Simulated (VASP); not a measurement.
# Ca26LaO27 (a cell with a defect) in VASP: further runs

The runs below take Ca26LaO27 (a cell with a defect) through single point, relaxation of the atoms, with PBE.

Program: VASP 6.6.1. These are calculated values, not measurements. Logs are shortened: lines on timing, memory, paths and dates and some standing lists are left out, and cuts for length are marked.

## (1) The cell of the first run

The cell holds a defect, 54 atoms: a = 10.210 Å, b = 10.210 Å, c = 10.210 Å, α = 60.00°, β = 60.00°, γ = 60.00°.

## (2) Single point, PBE

File INCAR:

```
SYSTEM = Ca26LaO27
  ALGO = Normal
  EDIFF = 1E-6
  ENCUT = 520
  GGA = PE
  ISIF = 2
  ISMEAR = -1
  LASPH = .True.
  LCHARG = .False.
  LREAL = Auto
  LUSENCCL = .False.
  LWAVE = .False.
  NBANDS = 250
  NELECT = 432.0
  NELM = 60
  PREC = Accurate
  SIGMA = 0.01
```

File KPOINTS:

```
k-points
0
Gamma
  2 2 2
  0 0 0
```

File POSCAR:

```
Ca26LaO27
1.0
    0.0000000000      7.2195000000      7.2195000000
    7.2195000000      0.0000000000      7.2195000000
    7.2195000000      7.2195000000      0.0000000000
La Ca O
1 26 27
Direct
    0.0000000000      0.0000000000      0.0000000000
    0.0000000000      0.0000000000      0.3380865937
    0.0000000000      0.0000000000      0.6619134063
    0.0000000000      0.3380865937      0.0000000000
    0.0002835607      0.3332388131      0.3332388131
    0.0000000000      0.3380865937      0.6619134063
    0.0000000000      0.6619134063      0.0000000000
    0.0000000000      0.6619134063      0.3380865937
   -0.0002835607      0.6667611869      0.6667611869
    0.3380865937      0.0000000000      0.0000000000
    0.3332388131      0.0002835607      0.3332388131
    0.3380865937      0.0000000000      0.6619134063
    0.3332388131      0.3332388131      0.0002835607
    0.3332388131      0.3332388131      0.3332388131
    0.3342717362      0.3342717362      0.6657282638
    0.3380865937      0.6619134063      0.0000000000
    0.3342717362      0.6657282638      0.3342717362
    0.3342717362      0.6657282638      0.6657282638
    0.6619134063      0.0000000000      0.0000000000
    0.6619134063      0.0000000000      0.3380865937
    0.6667611869     -0.0002835607      0.6667611869
    0.6619134063      0.3380865937      0.0000000000
    0.6657282638      0.3342717362      0.3342717362
    0.6657282638      0.3342717362      0.6657282638
    0.6667611869      0.6667611869     -0.0002835607
    0.6657282638      0.6657282638      0.3342717362
    0.6667611869      0.6667611869      0.6667611869
    0.1663777541      0.1663777541      0.1663777541
    0.1663777541      0.1663777541      0.5008667376
    0.1672892464      0.1672892464      0.8327107536
    0.1663777541      0.5008667376      0.1663777541
    0.1666316727      0.5000000000      0.5000000000
    0.1666316727      0.5000000000      0.8333683273
    0.1672892464      0.8327107536      0.1672892464
    0.1666316727      0.8333683273      0.5000000000
    0.1672892464      0.8327107536      0.8327107536
    0.5008667376      0.1663777541      0.1663777541
    0.5000000000      0.1666316727      0.5000000000
    0.5000000000      0.1666316727      0.8333683273
    0.5000000000      0.5000000000      0.1666316727
    0.5000000000      0.5000000000      0.5000000000
    0.5000000000      0.5000000000      0.8333683273
    0.5000000000      0.8333683273      0.1666316727
    0.5000000000      0.8333683273      0.5000000000
    0.4991332624      0.8336222459      0.8336222459
    0.8327107536      0.1672892464      0.1672892464
    0.8333683273      0.1666316727      0.5000000000
    0.8327107536      0.1672892464      0.8327107536
    0.8333683273      0.5000000000      0.1666316727
    0.8333683273      0.5000000000      0.5000000000
    0.8336222459      0.4991332624      0.8336222459
    0.8327107536      0.8327107536      0.1672892464
    0.8336222459      0.8336222459      0.4991332624
    0.8336222459      0.8336222459      0.8336222459
```

Potentials or basis: VASP PAW PBE potentials, release 64 (La, Ca_sv, O).

Launch:

```
$ cat potpaw_PBE.64/La/POTCAR potpaw_PBE.64/Ca_sv/POTCAR potpaw_PBE.64/O/POTCAR > POTCAR
$ mpirun -np 1 vasp_std > vasp.out
```

OUTCAR:

```text
SYSTEM = Ca26LaO27
   EDIFF = 1E-6
   ENCUT = 520
   GGA = PE
   ISIF = 2
   ISMEAR = -1
   LASPH = .True.
   LREAL = Auto
   NELECT = 432.0
   NELM = 60
   PREC = Accurate

 ion  position               nearest neighbor table
   1  0.000  0.000  0.000-  30 2.42  34 2.42  36 2.42  46 2.42  48 2.42  52 2.42
   2  0.000  0.000  0.338-  35 2.37  47 2.37  53 2.40  28 2.40  34 2.44  46 2.44
   3  0.000  0.000  0.662-  35 2.37  47 2.37  29 2.40  54 2.40  48 2.44  36 2.44
   4  0.000  0.338  0.000-  33 2.37  49 2.37  51 2.40  28 2.40  30 2.44  46 2.44
   5  0.000  0.333  0.333-  50 2.41  49 2.41  47 2.41  31 2.41  29 2.41  28 2.41
   6  0.000  0.338  0.662-  32 2.37  50 2.37  29 2.40  51 2.40  30 2.44  48 2.44
[... 46 lines left out ...]
  53  0.834  0.834  0.499-   2 2.40   8 2.40  20 2.40   9 2.41  21 2.41  27 2.41
  54  0.834  0.834  0.834-   3 2.40   7 2.40  19 2.40   9 2.41  21 2.41  25 2.41

  LATTYP: Found a face centered cubic cell.
 ALAT       =    14.4390000000

  Lattice vectors:

 A1 = (   0.0000000000,   7.2195000000,   7.2195000000)
 A2 = (   7.2195000000,   0.0000000000,   7.2195000000)
 A3 = (   7.2195000000,   7.2195000000,   0.0000000000)

Analysis of symmetry for initial positions (statically):
=====================================================================
 Subroutine PRICEL returns:
 Original cell was already a primitive cell.

 Routine SETGRP: Setting up the symmetry group for a
 face centered cubic supercell.

 Subroutine GETGRP returns: Found 48 space group operations
 (whereof 48 operations were pure point group operations)
 out of a pool of 48 trial point group operations.

The static configuration has the point symmetry O_h .

Analysis of symmetry for dynamics (positions and initial velocities):
=====================================================================
 Subroutine PRICEL returns:
 Original cell was already a primitive cell.

 Routine SETGRP: Setting up the symmetry group for a
 face centered cubic supercell.

 Subroutine GETGRP returns: Found 48 space group operations
 (whereof 48 operations were pure point group operations)
 out of a pool of 48 trial point group operations.

The dynamic configuration has the point symmetry O_h .

 Subroutine INISYM returns: Found 48 space group operations
 (whereof 48 operations are pure point group operations),
 and found     1 'primitive' translations

[... 178 lines left out ...]
   EDIFFG = 0.1E-04   stopping-criterion for IOM
   NSW    =      0    number of steps for IOM
   IBRION =     -1    ionic relax: 0-MD 1-quasi-New 2-CG
   NFREE  =      0    steps in history (QN), initial steepest desc. (CG)
   ISIF   =      2    stress and relaxation
   ISYM   =      2    0-nonsym 1-usesym 2-fastsym
   POTIM  = 0.5000    time-step for ionic-motion
   TEBEG  =    0.0;   TEEND  =   0.0 temperature during run
   PSTRESS=    0.0 pullay stress
   NELECT =     432.0000    total number of electrons
   NUPDOWN=      -1.0000    fix difference up-down
   EMIN   =  10.00;   EMAX   =-10.00  energy-range for DOS
   EFERMI =   0.00;   METHOD = LEGACY
   ISMEAR =    -1;   SIGMA  =   0.01  broadening in eV -4-tet -1-fermi 0-gaus
   EFERMI_NEDOS =   21; number of points for ismear=-14 and -15
   IALGO  =     38    algorithm
   IMIX   =      4    mixing-type and parameters
     AMIX     =   0.40;   BMIX     =  1.00
     AMIX_MAG =   1.60;   BMIX_MAG =  1.00
  volume/ion in A,a.u.               =      13.94        94.05
  Fermi-wavevector in a.u.,A,eV,Ry     =   1.360564  2.571093 25.186211  1.851134
  Thomas-Fermi vector in A             =   2.487215
   LORBIT       =      0    0 simple, 1 ext, 2 COOP (PROOUT), +10 PAW based schemes
   GGA     = PE    functional components
   LHFCALC =     F    Hartree Fock is set to
   AEXX    =    0.0000 exact exchange contribution
   IVDW    =     0    specifies the selected vdW correction
   LEPSILON=     F    determine dielectric tensor
   LRPA    =     F    only Hartree local field effects (RPA)
 non-spin polarized calculation
  energy-cutoff  :      520.00
  volume of cell :      752.58
 maximum number of plane-waves:     20276
 NGX is ok and might be reduce to    80

 number of electron     431.9999997 magnetization

 Free energy of the ion-electron system (eV)
  ---------------------------------------------------
  ext. energy  EPLUGINS =         0.00000000
  ---------------------------------------------------
  free energy    TOTEN  =      -353.73711528 eV

  energy without entropy =     -353.73711528  energy(sigma->0) =     -353.73711528

 E-fermi :   2.8957     XC(G=0): -10.4900

 val. band max:        2.5739808722   @ k =   0.0000   0.0000   0.0000
 cond. band min:       6.1322447315   @ k =   0.5000   0.5000   0.0000
 fundamental gap:      3.5582638593
 Fermi energy:         2.8957074559

 k-point     1 :       0.0000    0.0000    0.0000
  band No.  band energies     occupation
      1     -35.0111      2.00000
      2     -34.9575      2.00000
      3     -34.9575      2.00000
      4     -34.9575      2.00000
      5     -34.9473      2.00000
      6     -34.9473      2.00000
[... 682 lines left out ...]
    227       7.8516      0.00000
    228       7.9640      0.00000
 [bands above 228 left out]

------------------------ aborting loop because EDIFF is reached ----------------------------------------

  FORCE on cell =-STRESS in cart. coord.  units (eV):
  Direction    XX          YY          ZZ          XY          YZ          ZX
  --------------------------------------------------------------------------------------
  -------------------------------------------------------------------------------------
  Total        7.9290510      7.9290510      7.9290510     -0.0000000     -0.0000000     -0.0000000
  in kB       16.8803106     16.8803106     16.8803106     -0.0000000     -0.0000000     -0.0000000
  external PRESSURE =      16.8803106 kB  Pullay stress =       0.0000000 kB

 VOLUME and BASIS-vectors are now :
 -----------------------------------------------------------------------------
  energy-cutoff  :      520.00
  volume of cell :      752.58
      direct lattice vectors                 reciprocal lattice vectors
     0.000000000  7.219500000  7.219500000    -0.069256874  0.069256874  0.069256874
     7.219500000  0.000000000  7.219500000     0.069256874 -0.069256874  0.069256874
     7.219500000  7.219500000  0.000000000     0.069256874  0.069256874 -0.069256874

 POSITION                                       TOTAL-FORCE (eV/Angst)
 -----------------------------------------------------------------------------------
      0.00000      0.00000      0.00000        -0.000000     -0.000000      0.000000
      2.44082      2.44082      0.00000        -0.003670     -0.003670      0.000000
      4.77868      4.77868      0.00000         0.003670      0.003670      0.000000
      2.44082      0.00000      2.44082        -0.003670     -0.000000     -0.003670
      4.81164      2.40786      2.40786        -0.000612      0.000612      0.000612
      7.21950      4.77868      2.44082        -0.000000      0.003670     -0.003670
[... 46 lines left out ...]
      9.62183      9.62183     12.03667         0.005812      0.005812     -0.005812
     12.03667     12.03667     12.03667        -0.005812     -0.005812     -0.005812
 -----------------------------------------------------------------------------------
    total drift:                                0.000000      0.000000     -0.000000

  FREE ENERGIE OF THE ION-ELECTRON SYSTEM (eV)
  ---------------------------------------------------
  free  energy   TOTEN  =      -353.7371152797 eV

  energy  without entropy=     -353.7371152797  energy(sigma->0) =     -353.73711528
```

Run time: 3.8 min. Hardware: 1 × NVIDIA H100 80GB with 1 thread of AMD EPYC 7R13 (Zen 3), shared host; peak memory 2 GiB.

What came out:

```
Free energy   : -353.7371 eV
Largest force : 0.019 eV/Å
```

Forces in eV/Å, atoms in the order of the input:
```
La   0.000  0.000  0.000
Ca  -0.004 -0.004  0.000
Ca   0.004  0.004  0.000
Ca  -0.004  0.000 -0.004
Ca  -0.001  0.001  0.001
Ca   0.000  0.004 -0.004
Ca   0.004  0.000  0.004
Ca   0.000 -0.004  0.004
Ca   0.001 -0.001 -0.001
Ca   0.000 -0.004 -0.004
Ca   0.001 -0.001  0.001
Ca   0.004  0.000 -0.004
Ca   0.001  0.001 -0.001
Ca  -0.001 -0.001 -0.001
Ca   0.000  0.000 -0.019
Ca   0.004 -0.004  0.000
Ca   0.000 -0.019  0.000
Ca   0.019  0.000  0.000
Ca   0.000  0.004  0.004
Ca  -0.004  0.000  0.004
Ca  -0.001  0.001 -0.001
Ca  -0.004  0.004  0.000
Ca  -0.019  0.000  0.000
Ca   0.000  0.019  0.000
Ca  -0.001 -0.001  0.001
Ca   0.000  0.000  0.019
Ca   0.001  0.001  0.001
O    0.006  0.006  0.006
O   -0.006 -0.006  0.006
O    0.000  0.000 -0.009
O   -0.006  0.006 -0.006
O    0.000  0.001  0.001
O   -0.001  0.000  0.001
O    0.000 -0.009  0.000
O   -0.001  0.001  0.000
O    0.009  0.000  0.000
O    0.006 -0.006 -0.006
O    0.001  0.000  0.001
O    0.000 -0.001  0.001
O    0.001  0.001  0.000
O    0.000  0.000  0.000
O   -0.001 -0.001  0.000
O    0.000  0.001 -0.001
O   -0.001  0.000 -0.001
O   -0.006  0.006  0.006
O   -0.009  0.000  0.000
O    0.001 -0.001  0.000
O    0.000  0.009  0.000
O    0.001  0.000 -0.001
O    0.000 -0.001 -0.001
O    0.006 -0.006  0.006
O    0.000  0.000  0.009
O    0.006  0.006 -0.006
O   -0.006 -0.006 -0.006
```

Caveat: the cell carries a net charge on a neutralising background, which shifts energy and pressure; the cell is charged against a uniform background, so pressure and absolute levels hang on convention; spin-orbit coupling is left out, which moves the levels of the heavy elements.

## (3) Relaxation of the atoms, PBE

File INCAR:

```
  PREC = Accurate
  ENCUT = 520
  EDIFF = 1E-6
  ISMEAR = -1
  SIGMA = 0.01
  LREAL = Auto
  LASPH = True
  NELM = 80
  ALGO = Normal
  ISIF = 2
  LWAVE = False
  LCHARG = False
  GGA = PE
  IBRION = 2
  NSW = 60
  EDIFFG = -0.03
  NELECT = 432.0
  LUSENCCL = False
```

File KPOINTS:

```
regular mesh
0
Gamma
  2 2 2
```

File POSCAR:

```
Ca26LaO27
1.0
    0.0000000000      7.2195000000      7.2195000000
    7.2195000000      0.0000000000      7.2195000000
    7.2195000000      7.2195000000      0.0000000000
La Ca O
1 26 27
Direct
    0.0000000000      0.0000000000      0.0000000000
    0.0000000000      0.0000000000      0.3333333333
    0.0000000000      0.0000000000      0.6666666667
    0.0000000000      0.3333333333      0.0000000000
    0.0000000000      0.3333333333      0.3333333333
    0.0000000000      0.3333333333      0.6666666667
    0.0000000000      0.6666666667      0.0000000000
    0.0000000000      0.6666666667      0.3333333333
    0.0000000000      0.6666666667      0.6666666667
    0.3333333333      0.0000000000      0.0000000000
    0.3333333333      0.0000000000      0.3333333333
    0.3333333333      0.0000000000      0.6666666667
    0.3333333333      0.3333333333      0.0000000000
    0.3333333333      0.3333333333      0.3333333333
    0.3333333333      0.3333333333      0.6666666667
    0.3333333333      0.6666666667      0.0000000000
    0.3333333333      0.6666666667      0.3333333333
    0.3333333333      0.6666666667      0.6666666667
    0.6666666667      0.0000000000      0.0000000000
    0.6666666667      0.0000000000      0.3333333333
    0.6666666667      0.0000000000      0.6666666667
    0.6666666667      0.3333333333      0.0000000000
    0.6666666667      0.3333333333      0.3333333333
    0.6666666667      0.3333333333      0.6666666667
    0.6666666667      0.6666666667      0.0000000000
    0.6666666667      0.6666666667      0.3333333333
    0.6666666667      0.6666666667      0.6666666667
    0.1666666667      0.1666666667      0.1666666667
    0.1666666667      0.1666666667      0.5000000000
    0.1666666667      0.1666666667      0.8333333333
    0.1666666667      0.5000000000      0.1666666667
    0.1666666667      0.5000000000      0.5000000000
    0.1666666667      0.5000000000      0.8333333333
    0.1666666667      0.8333333333      0.1666666667
    0.1666666667      0.8333333333      0.5000000000
    0.1666666667      0.8333333333      0.8333333333
    0.5000000000      0.1666666667      0.1666666667
    0.5000000000      0.1666666667      0.5000000000
    0.5000000000      0.1666666667      0.8333333333
    0.5000000000      0.5000000000      0.1666666667
    0.5000000000      0.5000000000      0.5000000000
    0.5000000000      0.5000000000      0.8333333333
    0.5000000000      0.8333333333      0.1666666667
    0.5000000000      0.8333333333      0.5000000000
    0.5000000000      0.8333333333      0.8333333333
    0.8333333333      0.1666666667      0.1666666667
    0.8333333333      0.1666666667      0.5000000000
    0.8333333333      0.1666666667      0.8333333333
    0.8333333333      0.5000000000      0.1666666667
    0.8333333333      0.5000000000      0.5000000000
    0.8333333333      0.5000000000      0.8333333333
    0.8333333333      0.8333333333      0.1666666667
    0.8333333333      0.8333333333      0.5000000000
    0.8333333333      0.8333333333      0.8333333333
```

Potentials or basis: VASP PAW PBE potentials, release 64 (La, Ca_sv, O).

Launch:

```
$ cat potpaw_PBE.64/La/POTCAR potpaw_PBE.64/Ca_sv/POTCAR potpaw_PBE.64/O/POTCAR > POTCAR
$ mpirun -np 1 vasp_std > vasp.out
```

Run time: 16 min. Hardware: 1 × NVIDIA H100 80GB with 1 thread of AMD EPYC 7R13 (Zen 3), shared host; peak memory 2 GiB.

It converged, with:

| Quantity | Value |
| --- | --- |
| Free energy | -353.7370 eV |
| Energy gained by relaxing | 4.6 meV/atom |
| Ionic steps | 6 |
| Largest force after relaxing | 0.021 eV/Å |

Forces on the atoms (eV/Å):
```
La   0.000  0.000  0.000
Ca   0.001  0.001  0.000
Ca  -0.001 -0.001  0.000
Ca   0.001  0.000  0.001
Ca   0.001 -0.001 -0.001
Ca   0.000 -0.001  0.001
Ca  -0.001  0.000 -0.001
Ca   0.000  0.001 -0.001
Ca  -0.001  0.001  0.001
Ca   0.000  0.001  0.001
Ca  -0.001  0.001 -0.001
Ca  -0.001  0.000  0.001
Ca  -0.001 -0.001  0.001
Ca   0.001  0.001  0.001
Ca   0.000  0.000  0.007
Ca  -0.001  0.001  0.000
Ca   0.000  0.007  0.000
Ca  -0.007  0.000  0.000
Ca   0.000 -0.001 -0.001
Ca   0.001  0.000 -0.001
Ca   0.001 -0.001  0.001
Ca   0.001 -0.001  0.000
Ca   0.007  0.000  0.000
Ca   0.000 -0.007  0.000
Ca   0.001  0.001 -0.001
Ca   0.000  0.000 -0.007
Ca  -0.001 -0.001 -0.001
O    0.012  0.012  0.012
O   -0.012 -0.012  0.012
O    0.000  0.000 -0.002
O   -0.012  0.012 -0.012
O    0.000 -0.002 -0.002
O    0.002  0.000 -0.002
O    0.000 -0.002  0.000
O    0.002 -0.002  0.000
O    0.002  0.000  0.000
O    0.012 -0.012 -0.012
O   -0.002  0.000 -0.002
O    0.000  0.002 -0.002
O   -0.002 -0.002  0.000
O    0.000  0.000  0.000
O    0.002  0.002  0.000
O    0.000 -0.002  0.002
O    0.002  0.000  0.002
O   -0.012  0.012  0.012
O   -0.002  0.000  0.000
O   -0.002  0.002  0.000
O    0.000  0.002  0.000
O   -0.002  0.000  0.002
O    0.000  0.002  0.002
O    0.012 -0.012  0.012
O    0.000  0.000  0.002
O    0.012  0.012 -0.012
O   -0.012 -0.012 -0.012
```

Step by step:
| step | energy change (eV) | largest force (eV/Å) | pressure (GPa) |
| --- | --- | --- | --- |
| 1 | 0.0000 | 0.8055 | 1.72 |
| 2 | -0.2289 | 0.2134 | 1.76 |
| 3 | -0.2291 | 0.2257 | 1.76 |
| 4 | -0.2454 | 0.0785 | 1.71 |
| 5 | -0.2470 | 0.0387 | 1.69 |
| 6 | -0.2479 | 0.0213 | 1.69 |

Final structure:
```
La Ca O
1.0
     0.00000    7.21950    7.21950
     7.21950    0.00000    7.21950
     7.21950    7.21950    0.00000
La Ca O
1 26 27
Cartesian
  7.2195 0.0000 7.2195
  2.4404 9.6599 7.2195
  4.7791 11.9986 7.2195
  2.4404 7.2195 9.6599
  4.8117 2.4078 2.4078
  7.2195 11.9986 9.6599
  4.7791 0.0000 4.7791
  7.2195 2.4404 4.7791
  9.6273 12.0312 12.0312
  0.0000 2.4404 2.4404
  2.4078 4.8117 2.4078
  4.7791 7.2195 2.4404
  2.4078 2.4078 4.8117
  4.8117 4.8117 4.8117
  7.2195 7.2195 4.8247
  4.7791 2.4404 7.2195
  7.2195 4.8247 7.2195
  9.6143 7.2195 7.2195
  0.0000 4.7791 4.7791
  2.4404 7.2195 4.7791
  12.0312 9.6273 12.0312
  2.4404 4.7791 7.2195
  4.8247 7.2195 7.2195
  7.2195 9.6143 7.2195
  12.0312 12.0312 9.6273
  7.2195 7.2195 9.6143
  9.6273 9.6273 9.6273
  2.4015 2.4015 2.4015
  4.8180 4.8180 2.4015
  7.2195 7.2195 2.4146
  4.8180 2.4015 4.8180
  7.2195 4.8126 4.8126
  9.6264 7.2195 4.8126
  7.2195 2.4146 7.2195
  9.6264 4.8126 7.2195
  12.0244 7.2195 7.2195
  2.4015 4.8180 4.8180
  4.8126 7.2195 4.8126
  7.2195 9.6264 4.8126
  4.8126 4.8126 7.2195
  7.2195 7.2195 7.2195
  9.6264 9.6264 7.2195
  7.2195 4.8126 9.6264
  9.6264 7.2195 9.6264
  12.0375 9.6210 9.6210
  2.4146 7.2195 7.2195
  4.8126 9.6264 7.2195
  7.2195 12.0244 7.2195
  4.8126 7.2195 9.6264
  7.2195 9.6264 9.6264
  9.6210 12.0375 9.6210
  7.2195 7.2195 12.0244
  9.6210 9.6210 12.0375
  12.0375 12.0375 12.0375
```

Levels at points of the mesh, in eV from the Fermi level:
```csv
k point,band 212,band 213,band 214,band 215,band 216,band 217,band 218,band 219,band 220,band 221
"(0.00, 0.00, 0.00)",-0.56,-0.56,-0.27,-0.27,-0.27,3.68,3.68,3.68,3.82,3.92
"(0.50, 0.00, 0.00)",-0.74,-0.61,-0.61,-0.60,-0.60,4.03,4.05,4.05,4.17,4.21
"(0.50, 0.50, 0.00)",-0.58,-0.47,-0.47,-0.42,-0.42,3.29,4.53,4.53,4.63,4.67
```

Caveat: the cell carries a net charge on a neutralising background, which shifts energy and pressure; the cell is charged against a uniform background, so pressure and absolute levels hang on convention; spin-orbit coupling is left out, which moves the levels of the heavy elements.
